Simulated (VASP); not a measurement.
A run of VASP 6.6.1 is set up as follows.

Contents of POSCAR:

```
InSe
1.0
    0.0000000000      2.9977130000      2.9977130000
    2.9977130000      0.0000000000      2.9977130000
    2.9977130000      2.9977130000      0.0000000000
In Se
1 1
Direct
    0.0000000000      0.0000000000      0.0000000000
    0.2500000000      0.2500000000      0.2500000000
```

Contents of INCAR.step1:

```
SYSTEM = InSe
PREC = Accurate
ENCUT = 550
ISMEAR = 1
SIGMA = 0.0474
LREAL = .False.
LASPH = .True.
NELM = 120
NBANDS = 16
GGA = PE
ALGO = Normal
EDIFF = 1E-5
LWAVE = .True.
LCHARG = .False.
GGA_COMPAT = .False.
```

Contents of INCAR.step2:

```
SYSTEM = InSe
PREC = Accurate
ENCUT = 550
EDIFF = 1E-6
ISMEAR = 1
SIGMA = 0.0474
LREAL = .False.
LASPH = .True.
NELM = 120
ALGO = Normal
ISIF = 2
LWAVE = .False.
LCHARG = .False.
METAGGA = R2SCAN
LMIXTAU = .True.
NBANDS = 16
ISTART = 1
GGA_COMPAT = .False.
```

Contents of KPOINTS:

```
Automatic mesh
0
Gamma
  10 10 10
  0 0 0
```

Potentials or basis: VASP PAW PBE potentials, release 64 (In_d, Se).

Run with:

```sh
$ cat potpaw_PBE.64/In_d/POTCAR potpaw_PBE.64/Se/POTCAR > POTCAR
$ cp INCAR.step1 INCAR
$ mpirun -np 1 vasp_std > vasp.out
$ cp INCAR.step2 INCAR
$ mpirun -np 1 vasp_std > vasp.out
```

Question: Estimate the pressure.

Answer: 14.5 GPa.

Question: Predict the band gap on the k mesh.

Answer: Zero (an odd number of electrons rules out a gap without spin polarisation).

Caveat: the cell stands under pressure; the PAW data sets were made with another functional, which shifts forces and pressure a little; spin-orbit coupling is left out, which moves the levels of the heavy elements; an odd number of electrons without spin polarisation forces a metal; a magnetic or distorted state may lie lower.

Run time: the r2SCAN single point behind this (2 atoms in its input) took 76 s on one MPI rank of Intel Xeon (Emerald Rapids). The host was shared with other jobs, which can slow a run.
